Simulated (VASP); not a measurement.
Wanted: the native input for a VASP 6.6.1 run.

```
Task                   : single point
Functional             : revPBE
Potentials or basis    : VASP PAW PBE potentials, release 64 (Mn_pv)
Cutoff                 : 520 eV
k mesh                 : 15 × 15 × 15
Occupations            : fermi-dirac, width 0.1 eV
Spin                   : no spin polarisation
Dipole correction      : no
Further INCAR settings : ALGO = Normal; EDIFF = 1e-07; NBANDS = 12
```

The structure of Mn lies in POSCAR:

```
Mn
1.0
   -1.3994475500      1.3994475500      1.3994475500
    1.3994475500     -1.3994475500      1.3994475500
    1.3994475500      1.3994475500     -1.3994475500
Mn
1
Direct
    0.0000000000      0.0000000000      0.0000000000
```

This isn't the form of Mn at room conditions, which is a 58-atom cubic cell.

One way to write it, as run:

INCAR

```
SYSTEM = Mn
PREC = Accurate ; ENCUT = 520
EDIFF = 1E-7 ; ISMEAR = -1
SIGMA = 0.1 ; LREAL = .FALSE.
LASPH = .TRUE. ; NELM = 80
ALGO = Normal ; ISIF = 2
LWAVE = .FALSE. ; LCHARG = .TRUE.
GGA = RE ; LELF = .TRUE.
LVHAR = .TRUE. ; NBANDS = 12
```

KPOINTS

```
regular mesh
0
G
  15 15 15
  0 0 0
```

Potentials or basis: VASP PAW PBE potentials, release 64 (Mn_pv).

Launch:

```bash
$ cat potpaw_PBE.64/Mn_pv/POTCAR > POTCAR
$ mpirun -np 1 vasp_std > vasp.out
```

Results of the run:

```json
{"Pressure": "0.0 GPa", "Band gap on the k mesh": "zero (an odd number of electrons rules out a gap without spin polarisation)"}
```

Caveat: the PAW data sets were made with another functional, which shifts forces and pressure a little; the run has no spin polarisation.

It took 14 s on 1 thread of Intel(R) Xeon(R) Platinum 8259CL CPU @ 2.50GHz (Skylake/Cascade Lake), on a shared host, peak memory 0.13 GiB.
